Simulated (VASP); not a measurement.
# H8C5S3O3 in VASP: further runs

The runs below take H8C5S3O3 through single point, with PBE+D3(BJ).

Everything below comes from runs of VASP 6.6.1. Logs are shortened: lines on timing, memory, paths and dates and some standing lists are left out, and cuts for length are marked.

### 1 The cell of the first run

The cell holds a disordered packing, 38 atoms: a = 9.086 Å, b = 9.086 Å, c = 9.086 Å, α = 90.00°, β = 90.00°, γ = 90.00°.

### 2 Single point, PBE+D3(BJ)

Input file INCAR:

```
SYSTEM = H8C5S3O3
ALGO     = Normal         ! electronic algorithm
EDIFF    = 1E-6           ! SCF threshold, eV
ENCUT    = 1000           ! plane-wave cutoff, eV
GGA      = PE             ! functional
GGA_COMPAT= .False.      
ISIF     = 2              ! what is computed and relaxed
ISMEAR   = -1             ! smearing method
IVDW     = 12             ! dispersion correction
LASPH    = .True.         ! aspherical terms in the spheres
LCHARG   = .True.         ! write CHGCAR
LELF     = .True.         ! ELF
LREAL    = Auto         
LVHAR    = .True.       
LWAVE    = .False.        ! write WAVECAR
NBANDS   = 89             ! bands
NELM     = 120            ! most SCF steps
PREC     = Accurate       ! precision mode
SIGMA    = 0.05           ! smearing width, eV
```

Input file KPOINTS:

```
k-points
0
Gamma
  1 1 1
  0 0 0
```

Input file POSCAR:

```
H8C5S3O3
1.0
    9.0856030000      0.0000000000      0.0000000000
    0.0000000000      9.0856030000      0.0000000000
    0.0000000000      0.0000000000      9.0856030000
C H O S
10 16 6 6
Direct
    0.6128597078      0.8093133719      0.0154200002
    0.2481728510      0.3271329377      0.6988308866
    0.1685743918      0.8165666054      0.2868494254
    0.9341042086      0.1452737920      0.3649730238
    0.8839259210      0.4763030038      0.9545211253
    0.0262062958      0.0050959744      0.8173260487
    0.2980539652      0.7043230923      0.7590910587
    0.8918725593      0.6512170959      0.5321606062
    0.5863122128      0.1891343921      0.8902986406
    0.5018819334      0.4741127254      0.3413202184
    0.7029913149      0.8754179552     -0.0196684799
    0.6270469885      0.7894137571      0.1306242415
    0.6201019349      0.7072838203     -0.0436294652
    0.5080235181      0.8624744004      0.0145504927
    0.3063418025      0.3747247156      0.7933430505
    0.1306132350      0.3200337941      0.7242997520
    0.2868934511      0.2158579898      0.6734940983
    0.2708350783      0.3990379065      0.6040325557
    0.1778418009      0.7844828791      0.4021197052
    0.0558906217      0.8111184255      0.2472262986
    0.2214602597      0.7266551268      0.2265782469
    0.2247731934      0.9197628380      0.2602028726
    0.8258450210      0.1544751625      0.3021263421
    1.0352422398      0.1775336210      0.3079047147
    0.9514393266      0.0340979019      0.4118383777
    0.9143256645      0.2220876259      0.4586707123
    0.8553202248      0.4381437314      0.8329881902
    0.0574535339     -0.0091683513      0.6923370964
    0.3746476706      0.7164851909      0.6572596227
    0.9860105048      0.5686469021      0.5181824475
    0.6308992370      0.1627299806      0.7743789818
    0.4195098553      0.5337235184      0.2696683974
    0.9105284481      0.5052609056      1.1217527334
   -0.0085189723      0.0441247543      0.9830717895
    0.1939992315      0.6898606510      0.8963631803
    0.7584967118      0.7615454913      0.5648827051
    0.5566719127      0.2480297675      1.0535899488
    0.6140704145      0.3781477135      0.4371751660
```

Potentials or basis: VASP PAW PBE potentials, release 64 (C_h, H_h, O_h, S).

Started as:

```sh
> cat potpaw_PBE.64/C_h/POTCAR potpaw_PBE.64/H_h/POTCAR potpaw_PBE.64/O_h/POTCAR potpaw_PBE.64/S/POTCAR > POTCAR
> mpirun -np 1 vasp_gam > vasp.out
```

OUTCAR:

```text
SYSTEM = H8C5S3O3
   EDIFF = 1E-6
   ENCUT = 1000
   GGA = PE
   ISIF = 2
   ISMEAR = -1
   IVDW = 12
   LASPH = .True.
   LREAL = Auto
   NELM = 120
   PREC = Accurate
 IVDW          = 12

 ion  position               nearest neighbor table
   1  0.613  0.809  0.015-  11 1.06  14 1.07  12 1.07  13 1.07
   2  0.248  0.327  0.699-  16 1.09  17 1.09  15 1.10  18 1.10
   3  0.169  0.817  0.287-  20 1.09  19 1.09  21 1.09  22 1.09
   4  0.934  0.145  0.365-  24 1.10  25 1.11  26 1.12  23 1.14
   5  0.884  0.476  0.955-  27 1.19  33 1.56
   6  0.026  0.005  0.817-  28 1.18  34 1.58
   7  0.298  0.704  0.759-  29 1.16  35 1.57
   8  0.892  0.651  0.532-  30 1.14  36 1.60
   9  0.586  0.189  0.890-  31 1.15  37 1.60
  10  0.502  0.474  0.341-  32 1.13  38 1.60
  11  0.703  0.875  0.980-   1 1.06
  12  0.627  0.789  0.131-   1 1.07
  13  0.620  0.707  0.956-   1 1.07
  14  0.508  0.862  0.015-   1 1.07
  15  0.306  0.375  0.793-   2 1.10
  16  0.131  0.320  0.724-   2 1.09
[... 20 lines left out ...]
  37  0.557  0.248  0.054-   9 1.60
  38  0.614  0.378  0.437-  10 1.60

  LATTYP: Found a simple cubic cell.
 ALAT       =     9.0856030000

  Lattice vectors:

 A1 = (   9.0856030000,   0.0000000000,   0.0000000000)
 A2 = (   0.0000000000,   9.0856030000,   0.0000000000)
 A3 = (   0.0000000000,   0.0000000000,   9.0856030000)

Analysis of symmetry for initial positions (statically):
=====================================================================
 Subroutine PRICEL returns:
 Original cell was already a primitive cell.

 Routine SETGRP: Setting up the symmetry group for a
 simple cubic supercell.

 Subroutine GETGRP returns: Found  1 space group operations
 (whereof  1 operations were pure point group operations)
 out of a pool of 48 trial point group operations.

The static configuration has the point symmetry C_1 .

Analysis of symmetry for dynamics (positions and initial velocities):
=====================================================================
 Subroutine PRICEL returns:
 Original cell was already a primitive cell.

 Routine SETGRP: Setting up the symmetry group for a
 simple cubic supercell.

 Subroutine GETGRP returns: Found  1 space group operations
 (whereof  1 operations were pure point group operations)
 out of a pool of 48 trial point group operations.

The dynamic configuration has the point symmetry C_1 .

 Subroutine INISYM returns: Found  1 space group operations
 (whereof  1 operations are pure point group operations),
 and found     1 'primitive' translations

----------------------------------------------------------------------------------------

                                     Primitive cell

  volume of cell :     750.0000

  direct lattice vectors                    reciprocal lattice vectors
     9.085603000  0.000000000  0.000000000     0.110064241  0.000000000  0.000000000
     0.000000000  9.085603000  0.000000000     0.000000000  0.110064241  0.000000000
     0.000000000  0.000000000  9.085603000     0.000000000  0.000000000  0.110064241

  length of vectors
     9.085603000  9.085603000  9.085603000     0.110064241  0.110064241  0.110064241

  position of ions in fractional coordinates (direct lattice)
     0.612859708  0.809313372  0.015420000
     0.248172851  0.327132938  0.698830887
     0.168574392  0.816566605  0.286849425
     0.934104209  0.145273792  0.364973024
     0.883925921  0.476303004  0.954521125
     0.026206296  0.005095974  0.817326049
[... 30 lines left out ...]
     0.556671913  0.248029768  0.053589949
     0.614070414  0.378147713  0.437175166

  ion indices of the primitive-cell ions
   primitive index   ion index
                 1           1
                 2           2
                 3           3
                 4           4
                 5           5
                 6           6
[... 30 lines left out ...]
                37          37
                38          38

----------------------------------------------------------------------------------------

 KPOINTS: k-points

Automatic generation of k-mesh.
 Grid dimensions read from file:
 generate k-points for:    1    1    1

 Generating k-lattice:

  Cartesian coordinates                     Fractional coordinates (reciprocal lattice)
     0.110064241  0.000000000  0.000000000     1.000000000  0.000000000  0.000000000
     0.000000000  0.110064241  0.000000000     0.000000000  1.000000000  0.000000000
     0.000000000  0.000000000  0.110064241     0.000000000  0.000000000  1.000000000

  Length of vectors
     0.110064241  0.110064241  0.110064241

  Shift w.r.t. Gamma in fractional coordinates (k-lattice)
     0.000000000  0.000000000  0.000000000

 Subroutine IBZKPT returns following result:
 ===========================================

 Found      1 irreducible k-points:

 Following reciprocal coordinates:
            Coordinates               Weight
  0.000000  0.000000  0.000000      1.000000
   k-points           NKPTS =      1   k-points in BZ     NKDIM =      1   number of bands    NBANDS=     89
   number of dos      NEDOS =    301   number of ions     NIONS =     38
   total plane-waves  NPLWV = 884736
   dimension x,y,z NGX =    96 NGY =   96 NGZ =   96
   dimension x,y,z NGXF=   192 NGYF=  192 NGZF=  192
   ions per type =              10  16   6   6
   NGX,Y,Z   is equivalent  to a cutoff of  17.57, 17.57, 17.57 a.u.
   NGXF,Y,Z  is equivalent  to a cutoff of  35.13, 35.13, 35.13 a.u.
 SYSTEM =  H8C5S3O3
   PREC   = accura    normal or accurate (medium, high low for compatibility)
   ISTART =      0    job   : 0-new  1-cont  2-samecut
   ICHARG =      2    charge: 1-file 2-atom 10-const
   ISPIN  =      1    spin polarized calculation?
   LNONCOLLINEAR =      F non collinear calculations
   LSORBIT =      F    spin-orbit coupling
   LASPH  =      T    aspherical Exc in radial PAW
   ENCUT  = 1000.0 eV  73.50 Ry    8.57 a.u.  23.43 23.43 23.43*2*pi/ulx,y,z
   NELM   =    120;   NELMIN=  2; NELMDL= -5     # of ELM steps
   EDIFF  = 0.1E-05   stopping-criterion for ELM
   LREAL  =      T    real-space projection
   EDIFFG = 0.1E-04   stopping-criterion for IOM
   NSW    =      0    number of steps for IOM
[... 5 lines left out ...]
   TEBEG  =    0.0;   TEEND  =   0.0 temperature during run
   PSTRESS=    0.0 pullay stress
   NELECT =     128.0000    total number of electrons
   NUPDOWN=      -1.0000    fix difference up-down
   EMIN   =  10.00;   EMAX   =-10.00  energy-range for DOS
   EFERMI =   0.00;   METHOD = LEGACY
   ISMEAR =    -1;   SIGMA  =   0.05  broadening in eV -4-tet -1-fermi 0-gaus
   EFERMI_NEDOS =   21; number of points for ismear=-14 and -15
   IALGO  =     38    algorithm
   IMIX   =      4    mixing-type and parameters
     AMIX     =   0.40;   BMIX     =  1.00
     AMIX_MAG =   1.60;   BMIX_MAG =  1.00
  volume/ion in A,a.u.               =      19.74       133.19
  Fermi-wavevector in a.u.,A,eV,Ry     =   0.908081  1.716024 11.219505  0.824610
  Thomas-Fermi vector in A             =   2.031964
   LORBIT       =      0    0 simple, 1 ext, 2 COOP (PROOUT), +10 PAW based schemes
   GGA     = PE    functional components
   LHFCALC =     F    Hartree Fock is set to
   AEXX    =    0.0000 exact exchange contribution
   IVDW    =    12    specifies the selected vdW correction
   LEPSILON=     F    determine dielectric tensor
   LRPA    =     F    only Hartree local field effects (RPA)
 non-spin polarized calculation
  energy-cutoff  :     1000.00
  volume of cell :      750.00
 maximum number of plane-waves:     26906
 NGX is ok and might be reduce to    96
   NGX = 47   NGY = 47   NGZ = 47

 number of electron     127.9999999 magnetization

 Free energy of the ion-electron system (eV)
  ---------------------------------------------------
  ext. energy  EPLUGINS =         0.00000000
  ---------------------------------------------------
  free energy    TOTEN  =      -215.40726825 eV

  energy without entropy =     -215.40726825  energy(sigma->0) =     -215.40726825

 E-fermi :  -2.1253     XC(G=0):  -6.0677

 val. band max:       -3.3769336386   @ k =   0.0000   0.0000   0.0000
 cond. band min:       1.1585815089   @ k =   0.0000   0.0000   0.0000
 fundamental gap:      4.5355151475
 Fermi energy:        -2.1253165127

 k-point     1 :       0.0000    0.0000    0.0000
  band No.  band energies     occupation
      1     -25.6102      2.00000
      2     -25.2713      2.00000
      3     -25.1672      2.00000
      4     -24.9579      2.00000
      5     -24.6797      2.00000
      6     -24.6070      2.00000
[... 68 lines left out ...]
     75       1.8949      0.00000
     76       1.9086      0.00000
 [bands above 76 left out]

------------------------ aborting loop because EDIFF is reached ----------------------------------------

 Edisp (eV)   -1.95652

 E8    (eV) :    -0.5381

  FORCE on cell =-STRESS in cart. coord.  units (eV):
  Direction    XX          YY          ZZ          XY          YZ          ZX
  --------------------------------------------------------------------------------------
  -------------------------------------------------------------------------------------
  Total       0.26404     0.74747    -3.03670    -1.05142    -2.08252     1.17263
  in kB       0.56406     1.59677    -6.48711    -2.24609    -4.44876     2.50501
  external pressure =       -1.44 kB  Pullay stress =        0.00 kB

 VOLUME and BASIS-vectors are now :
 -----------------------------------------------------------------------------
  energy-cutoff  :     1000.00
  volume of cell :      750.00
      direct lattice vectors                 reciprocal lattice vectors
     9.085603000  0.000000000  0.000000000     0.110064241  0.000000000  0.000000000
     0.000000000  9.085603000  0.000000000     0.000000000  0.110064241  0.000000000
     0.000000000  0.000000000  9.085603000     0.000000000  0.000000000  0.110064241

 POSITION                                       TOTAL-FORCE (eV/Angst)
 -----------------------------------------------------------------------------------
      5.56820      7.35310      0.14010         0.163373     -0.303858      0.562658
      2.25480      2.97220      6.34930         0.146110      0.092996     -0.059995
      1.53160      7.41900      2.60620         0.394738     -0.846433     -0.405036
      8.48690      1.31990      3.31600        -1.242192      0.227785      0.715388
      8.03100      4.32750      8.67240        -0.675719     -1.097906     -1.030316
      0.23810      0.04630      7.42590         0.251813      0.741692     -0.199054
[... 30 lines left out ...]
      5.05770      2.25350      0.48690        -0.176516     -0.796107     -1.326173
      5.57920      3.43570      3.97200        -0.887063      0.879648     -0.686770
 -----------------------------------------------------------------------------------
    total drift:                                0.011676     -0.001761      0.010023

  FREE ENERGIE OF THE ION-ELECTRON SYSTEM (eV)
  ---------------------------------------------------
  free  energy   TOTEN  =      -217.3637926513 eV

  energy  without entropy=     -217.3637926513  energy(sigma->0) =     -217.36379265
```

It took 5.7 min on 1 thread of Intel Xeon Platinum 8375C at 2.90GHz (Ice Lake), shared host; peak memory 1.4 GiB.

What came out:

```
Free energy                : -217.3638 eV
Pressure                   : -0.1 GPa
Largest force              : 5.367 eV/Å
Band gap on the k mesh     : 4.54 eV
Dispersion energy per atom : -0.051 eV
```

Forces in eV/Å, atoms in the order of the input:
```
C    0.163 -0.304  0.563
C    0.146  0.093 -0.060
C    0.395 -0.846 -0.405
C   -1.242  0.228  0.715
C   -0.676 -1.098 -1.030
C    0.252  0.742 -0.199
C   -0.608 -0.019  0.728
C   -2.976  2.358  1.010
C    0.279  1.470  2.575
C    3.365 -2.957  2.956
H    0.563  0.924 -0.389
H    0.447 -0.456  0.950
H   -0.398 -0.637 -0.370
H   -0.803  0.447 -0.760
H    0.018 -0.245  0.058
H   -0.029  0.217 -0.140
H    0.173  0.031  0.075
H   -0.293 -0.145  0.046
H   -0.117  0.346  0.214
H   -0.412  0.467  0.180
H    0.347  0.054 -0.104
H   -0.202  0.021  0.140
H    1.411 -0.365  0.094
H   -0.306  0.156 -0.314
H   -0.287  0.318 -0.252
H    0.442 -0.314 -0.252
O    0.511  0.807  1.233
O   -0.319 -0.256  0.942
O    0.319  0.019 -0.415
O    1.746 -1.430 -0.527
O   -0.088 -0.745 -1.326
O   -2.511  2.084 -2.200
S    0.137  0.249 -0.168
S    0.038 -0.380 -0.757
S    0.362 -0.024 -0.339
S    1.216 -0.891 -0.460
S   -0.177 -0.796 -1.326
S   -0.887  0.880 -0.687
```

Caveat: the k points lie up to 0.69 Å⁻¹ apart; the atoms stand as in a frame of molecular dynamics.

### 3 Single point, PBE+D3(BJ)

Input file INCAR:

```
SYSTEM = H8C5S3O3
PREC = Accurate
ENCUT = 1000
EDIFF = 1E-6
ISMEAR = -1
SIGMA = 0.05
LREAL = Auto
LASPH = .True.
NELM = 120
ALGO = Normal
ISIF = 2
LWAVE = .False.
LCHARG = .False.
GGA = PE
IVDW = 12
NBANDS = 89
GGA_COMPAT = .False.
```

Input file KPOINTS:

```
Automatic mesh
0
Gamma
  1 1 1
  0 0 0
```

Input file POSCAR:

```
H8C5S3O3
1.0
    9.0856030000      0.0000000000      0.0000000000
    0.0000000000      9.0856030000      0.0000000000
    0.0000000000      0.0000000000      9.0856030000
C H O S
10 16 6 6
Direct
    0.6151270312      0.8107221942      0.0152659103
    0.2386412878      0.3270338799      0.7024850194
    0.1575899805      0.8152018088      0.2690410312
    0.9364595834      0.1363035563      0.3630909253
    0.8784227090      0.4651755090      0.9561720890
    0.0340428698      0.0150457818      0.8202977832
    0.2938605176      0.7090228354      0.7628552557
    0.8900675057      0.6484434770      0.5419893429
    0.6062668598      0.2071739212      0.8969575272
    0.5005611625      0.4656267724      0.3364553789
    0.6786340984      0.9031101183     -0.0148916918
    0.6295894725      0.7965129007      0.1308994021
    0.6487956826      0.7082633921     -0.0357268527
    0.5029715694      0.8330212095     -0.0162674948
    0.3156422309      0.3689793622      0.7861008235
    0.1286981172      0.3617151223      0.7279538848
    0.2503851423      0.2067116514      0.7016155119
    0.2640331082      0.3712686984      0.5910890009
    0.1625868971      0.7869373117      0.3853128956
    0.0493968314      0.7898430077      0.2270735360
    0.2403362771      0.7473472041      0.2118736643
    0.1837302378      0.9324972707      0.2485910952
    0.8324378690      0.1185612006      0.2904925518
    1.0268333318      0.1668463832      0.2909658280
    0.9544991125      0.0385224844      0.4276766220
    0.9238242085      0.2275468122      0.4455840741
    0.8618250214      0.4447365794      0.8277381259
    0.0580919065     -0.0154530195      0.6978623213
    0.3748677991      0.7159458761      0.6642266892
    0.9850749587      0.5720588936      0.5161352527
    0.6222481876      0.1602315223      0.7802013801
    0.4212158511      0.5309278867      0.2675221447
    0.9110567565      0.5110282719      1.1194854100
   -0.0012437259      0.0309940903      0.9852840808
    0.1876155055      0.6987428352      0.8977720026
    0.7600155983      0.7580894741      0.5610414631
    0.5535130690      0.2485360630      1.0575852808
    0.6170201361      0.3806901974      0.4328166221
```

Potentials or basis: VASP PAW PBE potentials, release 64 (C_h, H_h, O_h, S).

Started as:

```sh
> cat potpaw_PBE.64/C_h/POTCAR potpaw_PBE.64/H_h/POTCAR potpaw_PBE.64/O_h/POTCAR potpaw_PBE.64/S/POTCAR > POTCAR
> mpirun -np 1 vasp_gam > vasp.out
```

Wall time 5.6 min (1 thread of Intel Xeon Platinum 8259CL at 2.50GHz (Skylake/Cascade Lake), shared host); peak memory 1.4 GiB.

It converged, with:

| Item | Value |
| --- | --- |
| Free energy | -217.3011 eV |
| Pressure | 0.9 GPa |
| Largest force | 5.379 eV/Å |
| Band gap on the k mesh | 4.53 eV |
| Dispersion energy per atom | -0.052 eV |

Forces in eV/Å, atoms in the order of the input:
```
C   -0.414 -0.746 -0.141
C    0.940 -0.087 -0.522
C    0.878  0.158 -0.227
C   -1.770  0.804 -0.357
C    0.214  0.479 -1.381
C   -0.076 -0.783 -0.680
C   -0.461 -0.124  0.658
C   -2.801  2.459  0.243
C   -1.490 -0.013  2.048
C    3.630 -2.460  3.117
H    1.037  0.881 -0.684
H   -0.288 -0.079  1.092
H    0.313 -0.097 -0.434
H   -0.665  0.033  0.177
H   -0.088  0.150 -0.230
H   -0.720  0.013  0.310
H   -0.198  0.129 -0.127
H    0.131 -0.208  0.543
H    0.022  0.178  0.258
H   -0.500 -0.054 -0.215
H   -0.201  0.120  0.058
H   -0.130 -0.393  0.247
H    1.314  0.484  1.175
H    0.342 -0.204 -0.077
H    0.363 -0.583  0.011
H   -0.265 -0.435 -0.722
O    0.016 -0.077  1.916
O    0.154  0.381 -0.332
O    0.415  0.075 -0.621
O    3.110 -2.634 -0.536
O    0.826 -0.201 -1.532
O   -3.238  2.428 -2.746
S   -0.243 -0.456 -0.457
S   -0.226  0.587  0.922
S    0.156 -0.105 -0.135
S   -0.312  0.216  0.316
S    0.668  0.091 -0.693
S   -0.440  0.074 -0.242
```

Stress tensor (GPa, compression positive):
```
 1.32 -1.01 -0.41
-1.01  0.90 -0.22
-0.41 -0.22  0.35
```

Levels at points of the mesh, in eV from the valence-band top:
```
           k point  band 62  band 63  band 64  band 65  band 66  band 67
(0.00, 0.00, 0.00)    -0.19    -0.13     0.00     4.53     4.68     4.72
```

Caveat: the k points lie up to 0.69 Å⁻¹ apart; the atoms stand as in a frame of molecular dynamics.

[end of part 1 of 2]
